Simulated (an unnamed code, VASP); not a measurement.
# Ge7Os in VASP and in the unnamed code

INCAR

```
  PREC = Accurate
  ENCUT = 600
  EDIFF = 1E-7
  ISMEAR = 0
  SIGMA = 0.1
  LREAL = F
  LASPH = T
  NELM = 80
  ALGO = Normal
  ISIF = 3
  LWAVE = F
  LCHARG = F
  GGA = PE
  IBRION = 2
  NSW = 90
  EDIFFG = -0.04
```

KPOINTS

```
regular mesh
0
Gamma
  4 4 4
```

File POSCAR:

```
Ge7Os
1.0
    0.0000000000      4.4451164600      4.4451164600
    4.4451164600      0.0000000000      4.4451164600
    4.4451164600      4.4451164600      0.0000000000
Ge Os
7 1
Direct
    0.2045610900      0.7954389100      0.7954389100
    0.7954389100      0.2045610900      0.2045610900
    0.7954389100      0.2045610900      0.7954389100
    0.2045610900      0.7954389100      0.2045610900
    0.7954389100      0.7954389100      0.2045610900
    0.2045610900      0.2045610900      0.7954389100
    0.5000000000      0.5000000000      0.5000000000
    0.0000000000      0.0000000000      0.0000000000
```

Input for the unnamed code:

```yaml
crystal:
  lattice:
    - [0.0, 4.44511646, 4.44511646]
    - [4.44511646, 0.0, 4.44511646]
    - [4.44511646, 4.44511646, 0.0]
  atoms:
    - { symbol: Ge, position: [0.20456109, 0.79543891, 0.79543891] }
    - { symbol: Ge, position: [0.79543891, 0.20456109, 0.20456109] }
    - { symbol: Ge, position: [0.79543891, 0.20456109, 0.79543891] }
    - { symbol: Ge, position: [0.20456109, 0.79543891, 0.20456109] }
    - { symbol: Ge, position: [0.79543891, 0.79543891, 0.20456109] }
    - { symbol: Ge, position: [0.20456109, 0.20456109, 0.79543891] }
    - { symbol: Ge, position: [0.5, 0.5, 0.5] }
    - { symbol: Os, position: [0.0, 0.0, 0.0] }
basis:
  ecutwfc: 420
kpoints:
  mp_grid: { grid: [4, 4, 4] }
hamiltonian:
  xc: pbe
scf:
  occupations: { method: gaussian, width: 0.1 }
  lower_state_search: "off"
output:
  forces: true
  stress: true
  eigenvalues: true
relax:
  adjacent_minimum: "off"
  f_tol: 0.04
  max_steps: 70
  cell: { stress_tol: 0.4 }
```

Alike in both runs: task relaxation of cell and atoms; functional PBE; k mesh 4 × 4 × 4; occupations gaussian, width 0.1 eV; no spin polarisation.

```csv
,VASP,unnamed code
version,VASP 6.6.1,unnamed code
potentials or method,"VASP PAW PBE potentials, release 64 (Ge_d, Os), cutoff 600 eV","scalar-relativistic, plane waves, PAW"
valence electrons in the cell,106,114
```

```csv
,VASP,unnamed code,unnamed code less VASP
"gap on the k mesh at the Fermi level, each at its own relaxed structure (eV)",none,none,-
relaxed volume (Å³/atom),29.50,29.45,-0.056
relaxed length of the cell vector where the two differ most in proportion (Å),6.937,6.932,-0.0044
```

A gap of «none» marks a metal or a gap that the smearing closes. VASP's potentials hold 106 valence electrons a cell and the unnamed code's 114, so a difference there can come from the potentials and not from the codes.

Neither program's run includes spin-orbit coupling. Noted on VASP's run: the volume moved by over 15 %.

How long it took:

- unnamed code: 37 s of wall time on 1 thread of an Intel Xeon Platinum 8581C (Emerald Rapids), started by `dft run input.yaml --threads 1 --pin off --max-ram 2560MiB --backend cpu --events-out ev --progress --plain --runs-dir out`.

Each run was timed once on a shared host, so it is rough. The unnamed code's time covers its whole relaxation, of 9 steps. The unnamed code was a development build.
